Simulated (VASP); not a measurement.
# Si2Mo in VASP: notebook

Runs on Si2Mo. Level: r2SCAN. Tasks: relaxation of shape and atoms at fixed volume, single point.

All numbers are computed with VASP 6.6.1; they aren't measurements. Logs are shortened: lines on timing, memory, paths and dates and some standing lists are left out, and cuts for length are marked.

## 1. The cell of the first run

It takes space group I4/mmm (No. 139, tetragonal). The conventional cell has a = 3.157 Å, b = 3.157 Å, c = 7.722 Å, α = 90.00°, β = 90.00°, γ = 90.00°. Within 3.4 Å of Si (site symmetry 4mm) lie 9 Si at 2.55 to 3.16 Å and 5 Mo at 2.57 to 2.59 Å. Within 3.4 Å of Mo (site symmetry 4/mmm) lie 10 Si at 2.57 to 2.59 Å and 4 Mo at 3.16 Å.

## 2. Relaxation of shape and atoms at fixed volume, r2SCAN (12.82 Å³/atom)

File POSCAR:

```
Si2Mo
1.0
   -1.5783144161      1.5783144161      3.8609065772
    1.5783144161     -1.5783144161      3.8609065772
    1.5783144161      1.5783144161     -3.8609065772
Si Mo
2 1
Direct
    0.3350191915      0.3350191915      0.0000000000
    0.6649808085      0.6649808085      0.0000000000
    0.0000000000      0.0000000000      0.0000000000
```

File INCAR.step1:

```
SYSTEM = Si2Mo
PREC     = Accurate       ! precision mode
ENCUT    = 550            ! plane-wave cutoff, eV
ISMEAR   = 0              ! smearing method
SIGMA    = 0.05           ! smearing width, eV
LREAL    = .False.        ! projectors in reciprocal space
LASPH    = .True.         ! aspherical terms in the spheres
NELM     = 120            ! most SCF steps
GGA      = PE             ! functional
ALGO     = Normal         ! electronic algorithm
EDIFF    = 1E-5           ! SCF threshold, eV
LWAVE    = .True.         ! write WAVECAR
LCHARG   = .False.        ! write CHGCAR
GGA_COMPAT= .False.      
IBRION   = 2              ! ionic algorithm
ISIF     = 3              ! what is computed and relaxed
EDIFFG   = -0.005         ! ionic threshold
NELMIN   = 4            
NSW      = 100            ! ionic steps
```

File INCAR.step2:

```
SYSTEM = Si2Mo
PREC     = Accurate       ! precision mode
ENCUT    = 550            ! plane-wave cutoff, eV
EDIFF    = 1E-7           ! SCF threshold, eV
ISMEAR   = 0              ! smearing method
SIGMA    = 0.05           ! smearing width, eV
LREAL    = .False.        ! projectors in reciprocal space
LASPH    = .True.         ! aspherical terms in the spheres
NELM     = 120            ! most SCF steps
ALGO     = Normal         ! electronic algorithm
ISIF     = 4              ! what is computed and relaxed
LWAVE    = .False.        ! write WAVECAR
LCHARG   = .False.        ! write CHGCAR
METAGGA  = R2SCAN         ! meta-GGA
LMIXTAU  = .True.       
IBRION   = 2              ! ionic algorithm
NSW      = 60             ! ionic steps
EDIFFG   = -0.01          ! ionic threshold
ISTART   = 1            
GGA_COMPAT= .False.      
NELMIN   = 4
```

File KPOINTS:

```
Automatic mesh
0
Gamma
  14 14 14
  0 0 0
```

Potentials or basis: VASP PAW PBE potentials, release 64 (Si, Mo_sv).

On the command line:

```sh
$ cat potpaw_PBE.64/Si/POTCAR potpaw_PBE.64/Mo_sv/POTCAR > POTCAR
$ cp INCAR.step1 INCAR
$ mpirun -np 1 vasp_std > vasp.out
$ cp INCAR.step2 INCAR
$ mpirun -np 1 vasp_std > vasp.out
```

OUTCAR:

```text
SYSTEM = Si2Mo
   PREC = Accurate
   ENCUT = 550
   EDIFF = 1E-7
   ISMEAR = 0
   LREAL = .False.
   LASPH = .True.
   NELM = 120
   ISIF = 4
   METAGGA = R2SCAN
   IBRION = 2
   NSW = 60
   EDIFFG = -0.01
   ISTART = 1
   NELMIN = 4

 ion  position               nearest neighbor table
   1  0.335  0.335  0.000-   2 2.55   3 2.57   3 2.57   3 2.57   3 2.57   3 2.59   2 2.59   2 2.59
                             2 2.59   2 2.59
   2  0.665  0.665  0.000-   1 2.55   3 2.57   3 2.57   3 2.57   3 2.57   3 2.59   1 2.59   1 2.59
                             1 2.59   1 2.59
   3  0.000  0.000  0.000-   2 2.57   2 2.57   2 2.57   1 2.57   2 2.57   1 2.57   1 2.57   1 2.57
                             1 2.59   2 2.59

  LATTYP: Found a body centered tetragonal cell.
 ALAT       =     3.1566288322
 C/A-ratio  =     2.4462214485

  Lattice vectors:

 A1 = (  -1.5783144161,   1.5783144161,   3.8609065772)
 A2 = (   1.5783144161,  -1.5783144161,   3.8609065772)
 A3 = (   1.5783144161,   1.5783144161,  -3.8609065772)

Analysis of symmetry for initial positions (statically):
=====================================================================
 Subroutine PRICEL returns:
 Original cell was already a primitive cell.

 Routine SETGRP: Setting up the symmetry group for a
 body centered tetragonal supercell.

 Subroutine GETGRP returns: Found 16 space group operations
 (whereof 16 operations were pure point group operations)
 out of a pool of 16 trial point group operations.

The static configuration has the point symmetry D_4h.

Analysis of symmetry for dynamics (positions and initial velocities):
=====================================================================
 Subroutine PRICEL returns:
 Original cell was already a primitive cell.

 Routine SETGRP: Setting up the symmetry group for a
 body centered tetragonal supercell.

 Subroutine GETGRP returns: Found 16 space group operations
 (whereof 16 operations were pure point group operations)
 out of a pool of 16 trial point group operations.

The dynamic configuration has the point symmetry D_4h.

 Subroutine INISYM returns: Found 16 space group operations
 (whereof 16 operations are pure point group operations),
 and found     1 'primitive' translations

----------------------------------------------------------------------------------------

                                     Primitive cell

  volume of cell :      38.4713

  direct lattice vectors                    reciprocal lattice vectors
    -1.578314416  1.578314416  3.860906577     0.000000000  0.316793660  0.129503263
     1.578314416 -1.578314416  3.860906577     0.316793660  0.000000000  0.129503263
     1.578314416  1.578314416 -3.860906577     0.316793660  0.316793660  0.000000000

  length of vectors
     4.459680750  4.459680750  4.459680750     0.342241608  0.342241608  0.448013890

  position of ions in fractional coordinates (direct lattice)
     0.335019192  0.335019192  0.000000000
     0.664980808  0.664980808  0.000000000
     0.000000000  0.000000000  0.000000000

  ion indices of the primitive-cell ions
   primitive index   ion index
                 1           1
                 2           2
                 3           3

----------------------------------------------------------------------------------------

 KPOINTS: Automatic mesh

Automatic generation of k-mesh.
 Grid dimensions read from file:
 generate k-points for:   14   14   14

 Generating k-lattice:

  Cartesian coordinates                     Fractional coordinates (reciprocal lattice)
     0.000000000  0.022628119  0.009250233     0.071428571  0.000000000  0.000000000
     0.022628119  0.000000000  0.009250233     0.000000000  0.071428571  0.000000000
     0.022628119  0.022628119  0.000000000     0.000000000  0.000000000  0.071428571

  Length of vectors
     0.024445829  0.024445829  0.032000992

  Shift w.r.t. Gamma in fractional coordinates (k-lattice)
     0.000000000  0.000000000  0.000000000

 Subroutine IBZKPT returns following result:
 ===========================================

 Found    244 irreducible k-points:

 Following reciprocal coordinates:
            Coordinates               Weight
  0.000000  0.000000  0.000000      1.000000
  0.071429  0.000000 -0.000000      8.000000
  0.142857 -0.000000  0.000000      8.000000
  0.214286  0.000000 -0.000000      8.000000
  0.285714 -0.000000  0.000000      8.000000
  0.357143 -0.000000  0.000000      8.000000
[... 16 lines left out ...]
  0.214286  0.142857 -0.000000     16.000000
  0.285714  0.142857  0.000000     16.000000
 [... further k-points ...]
   k-points           NKPTS =    244   k-points in BZ     NKDIM =    244   number of bands    NBANDS=     15
   number of dos      NEDOS =    301   number of ions     NIONS =      3
   total plane-waves  NPLWV =  46656
   dimension x,y,z NGX =    36 NGY =   36 NGZ =   36
   dimension x,y,z NGXF=    72 NGYF=   72 NGZF=   72
   ions per type =               2   1
[... 17 lines left out ...]
   NFREE  =      1    steps in history (QN), initial steepest desc. (CG)
   ISIF   =      4    stress and relaxation
   ISYM   =      2    0-nonsym 1-usesym 2-fastsym
   POTIM  = 0.5000    time-step for ionic-motion
   TEBEG  =    0.0;   TEEND  =   0.0 temperature during run
   PSTRESS=    0.0 pullay stress
   NELECT =      22.0000    total number of electrons
   NUPDOWN=      -1.0000    fix difference up-down
   EMIN   =  10.00;   EMAX   =-10.00  energy-range for DOS
   EFERMI =   0.00;   METHOD = LEGACY
   ISMEAR =     0;   SIGMA  =   0.05  broadening in eV -4-tet -1-fermi 0-gaus
   EFERMI_NEDOS =   21; number of points for ismear=-14 and -15
   IALGO  =     38    algorithm
   IMIX   =      4    mixing-type and parameters
     AMIX     =   0.40;   BMIX     =  1.00
     AMIX_MAG =   1.60;   BMIX_MAG =  1.00
  volume/ion in A,a.u.               =      12.82        86.54
  Fermi-wavevector in a.u.,A,eV,Ry     =   1.358846  2.567847 25.122652  1.846463
  Thomas-Fermi vector in A             =   2.485645
   LORBIT       =      0    0 simple, 1 ext, 2 COOP (PROOUT), +10 PAW based schemes
   METAGGA = R2SCAN    functional components
   LHFCALC =     F    Hartree Fock is set to
   AEXX    =    0.0000 exact exchange contribution
   IVDW    =     0    specifies the selected vdW correction
   LEPSILON=     F    determine dielectric tensor
   LRPA    =     F    only Hartree local field effects (RPA)
 conjugate gradient relaxation of ions
 non-spin polarized calculation
 Gauss-broadening in eV      SIGMA  =   0.05
  energy-cutoff  :      550.00
  volume of cell :       38.47
 maximum number of plane-waves:      1152
 NGX is ok and might be reduce to    36

--------------------------------------- Ionic step        1  -------------------------------------------

 number of electron      22.0000000 magnetization

 Free energy of the ion-electron system (eV)
  ---------------------------------------------------
  ext. energy  EPLUGINS =         0.00000000
  ---------------------------------------------------
  free energy    TOTEN  =       -44.96375743 eV

  energy without entropy =      -44.96331328  energy(sigma->0) =      -44.96353535

------------------------ aborting loop because EDIFF is reached ----------------------------------------

  FORCE on cell =-STRESS in cart. coord.  units (eV):
  Direction    XX          YY          ZZ          XY          YZ          ZX
  --------------------------------------------------------------------------------------
  -------------------------------------------------------------------------------------
  Total        2.4208432      2.4208432      2.5787677      0.0000000      0.0000000      0.0000000
  in kB      100.8186594    100.8186594    107.3955961      0.0000000      0.0000000      0.0000000
  external PRESSURE =     103.0109716 kB  Pullay stress =       0.0000000 kB
[... 96 lines left out ...]
  energy  without entropy=      -44.9636123243  energy(sigma->0) =      -44.96382960

--------------------------------------- Ionic step        4  -------------------------------------------

 number of electron      22.0000000 magnetization

 Free energy of the ion-electron system (eV)
  ---------------------------------------------------
  ext. energy  EPLUGINS =         0.00000000
  ---------------------------------------------------
  free energy    TOTEN  =       -44.96406183 eV

  energy without entropy =      -44.96363266  energy(sigma->0) =      -44.96384724

 E-fermi :  12.9914     XC(G=0): -13.6236

 val. band max:       12.9881017778   @ k =  -0.4286  -0.4286   0.4286
 cond. band min:      13.0068076122   @ k =   0.0714   0.0000  -0.0000
 fundamental gap:      0.0187058344
 Fermi energy:        12.9913504788

 k-point     1 :       0.0000    0.0000    0.0000
  band No.  band energies     occupation
      1     -49.6305      2.00000
      2     -23.1096      2.00000
      3     -22.9860      2.00000
      4     -22.9860      2.00000
      5      -1.6120      2.00000
      6       5.8898      2.00000
      7       9.4891      2.00000
      8       9.6104      2.00000
      9       9.9990      2.00000
     10       9.9990      2.00000
     11      13.3265      0.00000
     12      16.1249      0.00000
     13      16.6821      0.00000
     14      16.7926      0.00000
     15      16.7926      0.00000
[... 397 lines left out ...]
 k-point    24 :       0.2857    0.1429    0.0000
  band No.  band energies     occupation
      1     -49.6099      2.00000
      2     -23.1826      2.00000
      3     -23.0911      2.00000
      4     -23.0272      2.00000
      5       0.4864      2.00000
      6       5.0097      2.00000
      7       7.3004      2.00000
      8       9.2081      2.00000
      9      10.0846      2.00000
     10      10.4390      2.00000
     11      10.9814      2.00000
     12      15.0725      0.00000
     13      15.6564      0.00000
     14      17.0060      0.00000
     15      18.3208      0.00000

 [... further k-points ...]

------------------------ aborting loop because EDIFF is reached ----------------------------------------

  FORCE on cell =-STRESS in cart. coord.  units (eV):
  Direction    XX          YY          ZZ          XY          YZ          ZX
  --------------------------------------------------------------------------------------
  -------------------------------------------------------------------------------------
  Total        2.4428807      2.4428807      2.4633296      0.0000000     -0.0000000     -0.0000000
  in kB      101.7364349    101.7364349    102.5880525      0.0000000     -0.0000000     -0.0000000
  external PRESSURE =     102.0203074 kB  Pullay stress =       0.0000000 kB
[... 18 lines left out ...]
  FREE ENERGIE OF THE ION-ELECTRON SYSTEM (eV)
  ---------------------------------------------------
  free  energy   TOTEN  =       -44.9640618289 eV

  energy  without entropy=      -44.9636326570  energy(sigma->0) =      -44.96384724

 reached required accuracy - stopping structural energy minimisation
```

Wall time 30 min (1 thread of Intel Xeon Platinum 8488C (Sapphire Rapids), shared host); peak memory 0.34 GiB.

What came out:

| Property | Result |
| --- | --- |
| Free energy | -44.9641 eV |
| Energy gained by relaxing | 0.1 meV/atom |
| Ionic steps | 4 |
| Pressure after relaxing | 10.2 GPa |
| Largest force after relaxing | 0.005 eV/Å |
| Band gap on the k mesh | zero (bands 11 and 12 overlap by 1.07 eV) |

Forces in eV/Å, atoms in the order of the input:
```
Si   0.000  0.000  0.005
Si   0.000  0.000 -0.005
Mo   0.000  0.000  0.000
```

Stress tensor (GPa, compression positive):
```
10.17  0.00  0.00
 0.00 10.17  0.00
 0.00  0.00 10.26
```

The path:
```tsv
step	energy change (eV)	largest force (eV/Å)	pressure (GPa)	volume (Å³)
1	0.0000	0.0725	10.30	38.47
2	-0.0003	0.0057	10.17	38.47
3	-0.0003	0.0135	10.20	38.47
4	-0.0003	0.0045	10.20	38.47
```

Final structure:
```yaml
crystal:
  lattice:
    - [-1.57767, 1.57767, 3.86405]
    - [1.57767, -1.57767, 3.86405]
    - [1.57767, 1.57767, -3.86405]
  atoms:
    - { symbol: Si, position: [0.33457, 0.33457, 0.00000] }
    - { symbol: Si, position: [0.66543, 0.66543, 0.00000] }
    - { symbol: Mo, position: [0.00000, 0.00000, 0.00000] }
```

Caveat: the PAW data sets were made with another functional, which shifts forces and pressure a little.

## 3. Single point, r2SCAN

This run uses another cell than the first one, of 13.63 Å³/atom.

File POSCAR:

```
Si2Mo
1.0
   -1.6330656235      1.6010447289      3.9083925469
    1.6330656235     -1.6010447289      3.9083925469
    1.6330656235      1.6010447289     -3.9083925469
Si Mo
2 1
Direct
    0.3352808695      0.3352808695      0.0000000000
    0.6647191305      0.6647191305      0.0000000000
    0.0000000000      0.0000000000      0.0000000000
```

File INCAR.step1:

```
PREC = Accurate
ENCUT = 550
ISMEAR = 0
SIGMA = 0.05
LREAL = False
LASPH = True
NELM = 120
NBANDS = 18
GGA = PE
ALGO = Normal
EDIFF = 1E-5
LWAVE = True
LCHARG = False
GGA_COMPAT = False
```

File INCAR.step2:

```
PREC = Accurate
ENCUT = 550
EDIFF = 1E-6
ISMEAR = 0
SIGMA = 0.05
LREAL = False
LASPH = True
NELM = 120
ALGO = Normal
ISIF = 2
LWAVE = False
LCHARG = False
METAGGA = R2SCAN
LMIXTAU = True
NBANDS = 18
ISTART = 1
GGA_COMPAT = False
```

File KPOINTS:

```
regular mesh
0
Gamma
  14 14 14
```

Potentials or basis: VASP PAW PBE potentials, release 64 (Si, Mo_sv).

On the command line:

```sh
$ cat potpaw_PBE.64/Si/POTCAR potpaw_PBE.64/Mo_sv/POTCAR > POTCAR
$ cp INCAR.step1 INCAR
$ mpirun -np 1 vasp_std > vasp.out
$ cp INCAR.step2 INCAR
$ mpirun -np 1 vasp_std > vasp.out
```

It took 32 min on 1 thread of Oxide Virtual Turin-like, shared host; peak memory 0.43 GiB.

Results (log left out):

```yaml
Free_energy: -44.9970 eV
Pressure: -3.6 GPa
Largest_force: 0.035 eV/Å
Band_gap_on_the_k_mesh: zero (bands 11 and 12 overlap by 0.87 eV)
```

Forces in eV/Å, atoms in the order of the input:
```
Si   0.000  0.000  0.035
Si   0.000  0.000 -0.035
Mo   0.000  0.000  0.000
```

Stress tensor (GPa, compression positive):
```
-7.68  0.00  0.00
 0.00 -1.75  0.00
 0.00  0.00 -1.36
```

Levels at points of the mesh, in eV from the Fermi level:
```csv
k point,band 9,band 10,band 11,band 12,band 13,band 14
"(0.00, 0.00, 0.00)",-2.98,-2.59,0.31,3.15,3.35,3.66
"(0.50, 0.00, 0.00)",-2.91,-2.55,-0.64,2.59,3.00,4.38
"(0.00, 0.50, 0.00)",-2.61,-2.58,-0.45,2.26,3.36,4.35
"(0.50, 0.50, 0.00)",-4.64,-3.09,-1.39,2.46,2.97,3.47
"(0.50, 0.50, 0.50)",-0.87,-0.69,-0.45,-0.38,0.45,5.27
```

Caveat: the stress differs along the axes, from -8 to -1 GPa; the PAW data sets were made with another functional, which shifts forces and pressure a little.

## 4. Relaxation of shape and atoms at fixed volume, r2SCAN (13.89 Å³/atom)

This run uses another cell than the first one, of 13.89 Å³/atom.

File POSCAR:

```
Si2Mo
1.0
   -1.6227914715      1.6227914715      3.9565167870
    1.6227914715     -1.6227914715      3.9565167870
    1.6227914715      1.6227914715     -3.9565167870
Si Mo
2 1
Direct
    0.3356132759      0.3356132759      0.0000000000
    0.6643867241      0.6643867241      0.0000000000
    0.0000000000      0.0000000000      0.0000000000
```

File INCAR.step1:

```
PREC = Accurate
ENCUT = 550
ISMEAR = 0
SIGMA = 0.05
LREAL = F
LASPH = T
NELM = 120
GGA = PE
ALGO = Normal
EDIFF = 1E-5
LWAVE = T
LCHARG = F
GGA_COMPAT = F
IBRION = 2
ISIF = 3
EDIFFG = -0.005
NELMIN = 4
NSW = 100
```

File INCAR.step2:

```
PREC = Accurate
ENCUT = 550
EDIFF = 1E-7
ISMEAR = 0
SIGMA = 0.05
LREAL = F
LASPH = T
NELM = 120
ALGO = Normal
ISIF = 4
LWAVE = F
LCHARG = F
METAGGA = R2SCAN
LMIXTAU = T
IBRION = 2
NSW = 60
EDIFFG = -0.01
ISTART = 1
GGA_COMPAT = F
NELMIN = 4
```

File KPOINTS:

```
Automatic mesh
0
Gamma
  14 14 14
```

On the command line:

```sh
$ cat potpaw_PBE.64/Si/POTCAR potpaw_PBE.64/Mo_sv/POTCAR > POTCAR
$ cp INCAR.step1 INCAR
$ mpirun -np 1 vasp_std > vasp.out
$ cp INCAR.step2 INCAR
$ mpirun -np 1 vasp_std > vasp.out
```

It took 1.8 h on 1 thread of Oxide Virtual Turin-like, shared host; peak memory 0.31 GiB.

The run converged. Its results:

- Free energy: -44.9788 eV
- Energy gained by relaxing: 0.1 meV/atom
- Ionic steps: 4
- Pressure after relaxing: -7.5 GPa
- Band gap on the k mesh: zero (bands 11 and 12 overlap by 0.99 eV)

The path:
```tsv
step	energy change (eV)	largest force (eV/Å)	pressure (GPa)	volume (Å³)
1	0.0000	0.0460	-7.58	41.68
2	-0.0002	0.0013	-7.48	41.68
3	-0.0002	0.0133	-7.51	41.68
4	-0.0002	0.0007	-7.50	41.68
```

Final structure:
```
Si Mo
1.0
    -1.62364    1.62364    3.95238
     1.62364   -1.62364    3.95238
     1.62364    1.62364   -3.95238
Si Mo
2 1
Direct
  0.33591 0.33591 0.00000
  0.66409 0.66409 0.00000
  0.00000 0.00000 0.00000
```

Levels at points of the mesh, in eV from the Fermi level:
```csv
k point,band 8,band 9,band 10,band 11,band 12,band 13,band 14,band 15
"(0.00, 0.00, 0.00)",-2.94,-2.71,-2.71,0.30,3.21,3.48,3.48,3.60
"(0.50, 0.00, 0.00)",-4.71,-2.71,-2.52,-0.52,2.36,3.19,4.16,4.37
"(0.50, 0.50, 0.00)",-5.37,-4.56,-3.08,-1.43,2.43,2.83,3.32,3.51
"(0.50, 0.50, 0.50)",-2.13,-0.59,-0.59,-0.58,-0.58,0.43,5.05,5.31
```

Caveat: the PAW data sets were made with another functional, which shifts forces and pressure a little.

## 5. Summary

| task | cell | gap on the mesh (eV) | pressure (GPa) |
| --- | --- | --- | --- |
| relaxation of shape and atoms at fixed volume | relaxed from a = 4.460 Å, angles 138.5, 138.5, 60.1°, 3 atoms, atomic positions A | none | 10.2 |
| single point | a = 4.528 Å, angles 137.7, 138.6, 60.7°, 3 atoms, atomic positions B | none | -3.6 |
| relaxation of shape and atoms at fixed volume | relaxed from a = 4.574 Å, angles 138.4, 138.4, 60.2°, 3 atoms, atomic positions C | none | -7.5 |

Alike in all rows: level r2SCAN; potentials or basis VASP PAW PBE potentials, release 64 (Si, Mo_sv); no spin polarisation; k mesh 14 × 14 × 14; cutoff (eV) 550; smearing gaussian 0.05 eV.

Caveats: the PAW data sets were made with another functional, which shifts forces and pressure a little; the stress differs along the axes, from -8 to -1 GPa (at least some runs).

Total energies depend on the potentials used, so only differences within one code and one set of settings carry meaning.

The gap in the log of VASP goes by the Fermi energy; the results here count the filled bands.